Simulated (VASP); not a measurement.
# Cr (P6_3/mmc) in VASP: relaxation of shape and atoms at fixed volume with r2SCAN

Aim: the relaxation of shape and atoms at fixed volume of Cr with r2SCAN.

Everything below comes from runs of VASP 6.6.1. Logs are shortened: lines on timing, memory, paths and dates and some standing lists are left out, and cuts for length are marked.

**1. The cell of the first run**

Symmetry: P6_3/mmc, No. 194, hexagonal system. The conventional cell has a = 2.385 Å, b = 2.385 Å, c = 4.317 Å, α = 90.00°, β = 90.00°, γ = 120.00°. Within 3.2 Å of Cr (site symmetry -6m2) lie 12 Cr at 2.38 to 2.56 Å.

This isn't the form of Cr at room conditions, which is bcc.

**2. Relaxation of shape and atoms at fixed volume, r2SCAN (10.63 Å³/atom)**

POSCAR

```
Cr
1.0
    2.3846786512      0.0000000000      0.0000000000
   -1.1923393256      2.0651922918      0.0000000000
    0.0000000000      0.0000000000      4.3171417921
Cr
2
Direct
    0.3333333333      0.6666666667      0.2500000000
    0.6666666667      0.3333333333      0.7500000000
```

INCAR.step1

```
PREC = Accurate
ENCUT = 600
ISMEAR = 0
SIGMA = 0.1
LREAL = False
LASPH = True
NELM = 60
GGA = PE
ALGO = Normal
EDIFF = 1E-4
LWAVE = True
LCHARG = False
```

INCAR.step2

```
PREC = Accurate
ENCUT = 600
EDIFF = 1E-6
ISMEAR = 0
SIGMA = 0.1
LREAL = False
LASPH = True
NELM = 60
ALGO = Normal
ISIF = 4
LWAVE = False
LCHARG = False
METAGGA = R2SCAN
LMIXTAU = True
IBRION = 2
NSW = 50
EDIFFG = -0.01
ISTART = 1
```

KPOINTS

```
Automatic mesh
0
Gamma
  18 18 10
```

Potentials or basis: VASP PAW PBE potentials, release 64 (Cr_pv).

Launch:

```sh
$ cat potpaw_PBE.64/Cr_pv/POTCAR > POTCAR
$ cp INCAR.step1 INCAR
$ mpirun -np 1 vasp_std > vasp.out
$ cp INCAR.step2 INCAR
$ mpirun -np 1 vasp_std > vasp.out
```

OUTCAR:

```text
PREC = Accurate
   ENCUT = 600
   EDIFF = 1E-6
   ISMEAR = 0
   LREAL = False
   LASPH = True
   NELM = 60
   ISIF = 4
   METAGGA = R2SCAN
   IBRION = 2
   NSW = 50
   EDIFFG = -0.01
   ISTART = 1

 ion  position               nearest neighbor table
   1  0.333  0.667  0.250-   2 2.56   2 2.56   2 2.56   2 2.56   2 2.56   2 2.56
   2  0.667  0.333  0.750-   1 2.56   1 2.56   1 2.56   1 2.56   1 2.56   1 2.56

  LATTYP: Found a hexagonal cell.
 ALAT       =     2.3846786512
 C/A-ratio  =     1.8103662688

  Lattice vectors:

 A1 = (   2.3846786512,   0.0000000000,   0.0000000000)
 A2 = (  -1.1923393256,   2.0651922918,   0.0000000000)
 A3 = (   0.0000000000,   0.0000000000,   4.3171417921)

Analysis of symmetry for initial positions (statically):
=====================================================================
 Subroutine PRICEL returns:
 Original cell was already a primitive cell.

 Routine SETGRP: Setting up the symmetry group for a
 hexagonal supercell.

 Subroutine GETGRP returns: Found 24 space group operations
 (whereof 12 operations were pure point group operations)
 out of a pool of 24 trial point group operations.

The static configuration has the point symmetry D_3d.
 The point group associated with its full space group is D_6h.

Analysis of symmetry for dynamics (positions and initial velocities):
=====================================================================
 Subroutine PRICEL returns:
 Original cell was already a primitive cell.

 Routine SETGRP: Setting up the symmetry group for a
 hexagonal supercell.

 Subroutine GETGRP returns: Found 24 space group operations
 (whereof 12 operations were pure point group operations)
 out of a pool of 24 trial point group operations.

The dynamic configuration has the point symmetry D_3d.
 The point group associated with its full space group is D_6h.

 Subroutine INISYM returns: Found 24 space group operations
 (whereof 12 operations are pure point group operations),
 and found     1 'primitive' translations

----------------------------------------------------------------------------------------

                                     Primitive cell

  volume of cell :      21.2611

  direct lattice vectors                    reciprocal lattice vectors
[... 91 lines left out ...]
   IBRION =      2    ionic relax: 0-MD 1-quasi-New 2-CG
   NFREE  =      1    steps in history (QN), initial steepest desc. (CG)
   ISIF   =      4    stress and relaxation
   ISYM   =      2    0-nonsym 1-usesym 2-fastsym
   POTIM  = 0.5000    time-step for ionic-motion
   TEBEG  =    0.0;   TEEND  =   0.0 temperature during run
   PSTRESS=    0.0 pullay stress
   NELECT =      24.0000    total number of electrons
   NUPDOWN=      -1.0000    fix difference up-down
   EMIN   =  10.00;   EMAX   =-10.00  energy-range for DOS
   EFERMI =   0.00;   METHOD = LEGACY
   ISMEAR =     0;   SIGMA  =   0.10  broadening in eV -4-tet -1-fermi 0-gaus
   EFERMI_NEDOS =   21; number of points for ismear=-14 and -15
   IALGO  =     38    algorithm
   IMIX   =      4    mixing-type and parameters
     AMIX     =   0.40;   BMIX     =  1.00
     AMIX_MAG =   1.60;   BMIX_MAG =  1.00
  volume/ion in A,a.u.               =      10.63        71.74
  Fermi-wavevector in a.u.,A,eV,Ry     =   1.704576  3.221181 39.532804  2.905579
  Thomas-Fermi vector in A             =   2.783954
   LORBIT       =      0    0 simple, 1 ext, 2 COOP (PROOUT), +10 PAW based schemes
   METAGGA = R2SCAN    functional components
   LHFCALC =     F    Hartree Fock is set to
   AEXX    =    0.0000 exact exchange contribution
   IVDW    =     0    specifies the selected vdW correction
   LEPSILON=     F    determine dielectric tensor
   LRPA    =     F    only Hartree local field effects (RPA)
 conjugate gradient relaxation of ions
 non-spin polarized calculation
 Gauss-broadening in eV      SIGMA  =   0.10
  energy-cutoff  :      600.00
  volume of cell :       21.26
 maximum number of plane-waves:       726
 NGX is ok and might be reduce to    20
   NGX =  9   NGY =  9   NGZ = 17

--------------------------------------- Ionic step        1  -------------------------------------------

 number of electron      23.9999990 magnetization

 Free energy of the ion-electron system (eV)
  ---------------------------------------------------
  ext. energy  EPLUGINS =         0.00000000
  ---------------------------------------------------
  free energy    TOTEN  =       -28.50264932 eV

  energy without entropy =      -28.49177231  energy(sigma->0) =      -28.49721081

------------------------ aborting loop because EDIFF is reached ----------------------------------------

  FORCE on cell =-STRESS in cart. coord.  units (eV):
  Direction    XX          YY          ZZ          XY          YZ          ZX
  --------------------------------------------------------------------------------------
  -------------------------------------------------------------------------------------
  Total        4.0297474      4.0297474      3.8161031     -0.0000000     -0.0000000      0.0000000
  in kB      303.6698935    303.6698935    287.5702846     -0.0000000     -0.0000000      0.0000000
  external PRESSURE =     298.3033572 kB  Pullay stress =       0.0000000 kB
[... 59 lines left out ...]
--------------------------------------- Ionic step        3  -------------------------------------------

 number of electron      23.9999990 magnetization

 Free energy of the ion-electron system (eV)
  ---------------------------------------------------
  ext. energy  EPLUGINS =         0.00000000
  ---------------------------------------------------
  free energy    TOTEN  =       -28.50288460 eV

  energy without entropy =      -28.49187350  energy(sigma->0) =      -28.49737905

 E-fermi :  12.0312     XC(G=0): -15.5012

 val. band max:       12.0293629956   @ k =   0.0556   0.0556   0.3000
 cond. band min:      12.0323030560   @ k =   0.0556   0.0000   0.0000
 fundamental gap:      0.0029400604
 Fermi energy:        12.0312459879

 k-point     1 :       0.0000    0.0000    0.0000
  band No.  band energies     occupation
      1     -33.0501      2.00000
      2     -32.0588      2.00000
      3     -31.8559      2.00000
      4     -31.8559      2.00000
      5     -31.7683      2.00000
      6     -31.7682      2.00000
[... 433 lines left out ...]
      3     -32.5068      2.00000
      4     -32.2610      2.00000
      5     -32.1933      2.00000
      6     -32.1018      2.00000
[... 8 lines left out ...]
     15      14.6340      0.00000
     16      15.1156      0.00000

 [... further k-points ...]
[... 5 lines left out ...]
  --------------------------------------------------------------------------------------
  -------------------------------------------------------------------------------------
  Total        3.9472637      3.9472637      3.9433155      0.0000000     -0.0000000     -0.0000000
  in kB      297.4541632    297.4541632    297.1566347      0.0000000     -0.0000000     -0.0000000
  external PRESSURE =     297.3549871 kB  Pullay stress =       0.0000000 kB
[... 17 lines left out ...]
  FREE ENERGIE OF THE ION-ELECTRON SYSTEM (eV)
  ---------------------------------------------------
  free  energy   TOTEN  =       -28.5028845966 eV

  energy  without entropy=      -28.4918734979  energy(sigma->0) =      -28.49737905

 reached required accuracy - stopping structural energy minimisation
```

OSZICAR.step1:

```text
N       E                     dE             d eps       ncg     rms          rms(c)
DAV:   1     0.248715633481E+03    0.24872E+03   -0.16189E+04  7104   0.213E+03
DAV:   2    -0.125375742777E+02   -0.26125E+03   -0.25952E+03  7392   0.532E+02
DAV:   3    -0.205731275409E+02   -0.80356E+01   -0.78824E+01  9224   0.107E+02
DAV:   4    -0.206735976149E+02   -0.10047E+00   -0.10034E+00  8024   0.125E+01
DAV:   5    -0.206762049237E+02   -0.26073E-02   -0.26064E-02 10080   0.176E+00    0.195E+01
DAV:   6    -0.180384659496E+02    0.26377E+01   -0.14473E+01  7680   0.472E+01    0.198E+00
DAV:   7    -0.180054836324E+02    0.32982E-01   -0.16618E-01  8040   0.466E+00    0.115E+00
DAV:   8    -0.179858554942E+02    0.19628E-01   -0.20412E-02 11200   0.172E+00    0.286E-01
DAV:   9    -0.179856886001E+02    0.16689E-03   -0.25228E-03  8336   0.519E-01    0.109E-01
DAV:  10    -0.179856379849E+02    0.50615E-04   -0.29764E-04  7208   0.190E-01
   1 F= -.17985638E+02 E0= -.17979861E+02  d E =-.115543E-01
```

Wall time 11 min (1 thread of Intel Xeon Platinum 8488C (Sapphire Rapids), shared host); peak memory 0.2 GiB.

What came out:

```yaml
Free_energy: -28.5029 eV
Energy_gained_by_relaxing: 0.1 meV/atom
Ionic_steps: 3
Pressure_after_relaxing: 29.7 GPa
Band_gap_on_the_k_mesh: zero (bands 12 and 13 overlap by 1.68 eV)
```

The path:
```tsv
step	energy change (eV)	largest force (eV/Å)	pressure (GPa)	volume (Å³)
1	0.0000	0.0000	29.83	21.26
2	-0.0002	0.0000	29.67	21.26
3	-0.0002	0.0000	29.74	21.26
```

Final structure:
```yaml
crystal:
  lattice:
    - [2.38734, 0.00000, 0.00000]
    - [-1.19367, 2.06750, 0.00000]
    - [0.00000, 0.00000, 4.30751]
  atoms:
    - { symbol: Cr, position: [0.33333, 0.66667, 0.25000] }
    - { symbol: Cr, position: [0.66667, 0.33333, 0.75000] }
```

Levels at points of the mesh, in eV from the Fermi level:
| k point | band 10 | band 11 | band 12 | band 13 | band 14 | band 15 |
| --- | --- | --- | --- | --- | --- | --- |
| (0.00, 0.00, 0.00) | -0.48 | -0.48 | -0.48 | -0.09 | -0.09 | 1.43 |
| (0.50, 0.00, 0.00) | -1.16 | -0.72 | -0.48 | -0.06 | 2.85 | 3.40 |
| (0.00, 0.00, 0.50) | -2.15 | -0.44 | -0.44 | -0.44 | -0.44 | 2.26 |
| (0.50, 0.00, 0.50) | -3.10 | 1.23 | 1.23 | 1.44 | 1.44 | 3.47 |

Caveat: the PAW data sets were made with another functional, which shifts forces and pressure a little; the run has no spin polarisation. Spin polarisation is off, so any magnetic state and its effect on volume and gap are missing.
